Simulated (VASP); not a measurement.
**BAs: single point with PBEsol+D4**

System: BAs, a sheet with vacuum.

```
B As
1.0
     3.38000    0.00000    0.00000
    -1.69000    2.92717    0.00000
     0.00000    0.00000   14.00000
B As
1 1
Direct
  0.33333 0.66667 0.50000
  0.66667 0.33333 0.50000
```

```json
{
  "Program": "VASP 6.6.1",
  "Task": "single point",
  "Functional": "PBEsol",
  "Dispersion": "D4",
  "Potentials or basis": "VASP PAW PBE potentials, release 64 (B, As)",
  "Cutoff": "420 eV",
  "k mesh": "12 × 12 × 1",
  "Occupations": "gaussian, width 0.03 eV",
  "Spin": "no spin polarisation"
}
```

The band gap on the k mesh is 0.75 eV. The dispersion energy per atom is -0.074 eV.

Levels at points of the mesh, in eV from the valence-band top:
```tsv
k point	band 1	band 2	band 3	band 4	band 5	band 6	band 7	band 8	band 9
(0.00, 0.00, 0.00)	-13.84	-3.95	-1.51	-1.51	3.70	3.88	4.80	4.80	4.97
(0.50, 0.00, 0.00)	-11.43	-8.22	-3.59	-1.05	1.43	2.47	7.56	8.17	8.65
```

Wall time 44 s on 1 thread of Intel Xeon 8259CL, with other jobs on the host, peak memory 0.23 GiB.

Caveat: semilocal functionals underestimate gaps, and a narrow one can read as zero.
